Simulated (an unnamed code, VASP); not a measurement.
**One calculation of BeNi3C, two programs**

INCAR

```
PREC = Accurate
ENCUT = 600
EDIFF = 1E-6
ISMEAR = 0
SIGMA = 0.1
LREAL = F
LASPH = T
NELM = 80
ALGO = Normal
ISIF = 3
LWAVE = F
LCHARG = F
GGA = PE
IBRION = 2
NSW = 90
EDIFFG = -0.04
```

KPOINTS

```
regular mesh
0
Gamma
  6 6 6
```

File POSCAR:

```
BeNi3C
1.0
    3.4767020045      0.0000000000      0.0000000000
    0.0000000000      3.4767020045      0.0000000000
    0.0000000000      0.0000000000      3.4767020045
Be Ni C
1 3 1
Direct
    0.0000000000      0.0000000000      0.0000000000
    0.0000000000      0.5000000000      0.5000000000
    0.5000000000      0.0000000000      0.5000000000
    0.5000000000      0.5000000000      0.0000000000
    0.5000000000      0.5000000000      0.5000000000
```

Input for the unnamed code:

```yaml
crystal:
  lattice:
    - [3.4767020045, 0.0, 0.0]
    - [0.0, 3.4767020045, 0.0]
    - [0.0, 0.0, 3.4767020045]
  atoms:
    - { symbol: Be, position: [0.0, 0.0, 0.0] }
    - { symbol: Ni, position: [0.0, 0.5, 0.5] }
    - { symbol: Ni, position: [0.5, 0.0, 0.5] }
    - { symbol: Ni, position: [0.5, 0.5, 0.0] }
    - { symbol: C, position: [0.5, 0.5, 0.5] }
basis:
  ecutwfc: 420
kpoints:
  mp_grid: { grid: [6, 6, 6] }
hamiltonian:
  xc: pbe
scf:
  occupations: { method: gaussian, width: 0.1 }
  lower_state_search: "off"
output:
  forces: true
  stress: true
  eigenvalues: true
relax:
  adjacent_minimum: "off"
  f_tol: 0.04
  max_steps: 70
  cell: { stress_tol: 0.4 }
```

Alike in both runs: task relaxation of cell and atoms; functional PBE; k mesh 6 × 6 × 6; occupations gaussian, width 0.1 eV; no spin polarisation.

|  | VASP | unnamed code |
| --- | --- | --- |
| version | VASP 6.6.1 | unnamed code |
| potentials or method | VASP PAW PBE potentials, release 64 (Be, Ni, C), cutoff 600 eV | scalar-relativistic, plane waves, PAW |
| valence electrons in the cell | 36 | 60 |

```tsv
	VASP	unnamed code	unnamed code less VASP
gap on the k mesh at the Fermi level, each at its own relaxed structure (eV)	none	none	-
relaxed volume (Å³/atom)	10.12	10.09	-0.029
relaxed cell length with the largest relative difference (Å)	3.699	3.695	-0.0035
```

A gap of «none» marks a metal or a gap that the smearing closes. VASP's potentials hold 36 valence electrons a cell and the unnamed code's 60, so a difference there can come from the potentials and not from the codes.

Noted on VASP's run: the volume moved by over 15 %.

How long it took:

- unnamed code: 19 s of wall time on 1 thread of an Arm Neoverse V2, started by `dft run input.yaml --threads 1 --pin off --max-ram 2560MiB --backend cpu --events-out ev --progress --plain --runs-dir out`.

Each run was timed once on a shared host, so it is rough. The unnamed code's time covers its whole relaxation, of 8 steps. The unnamed code was a development build.
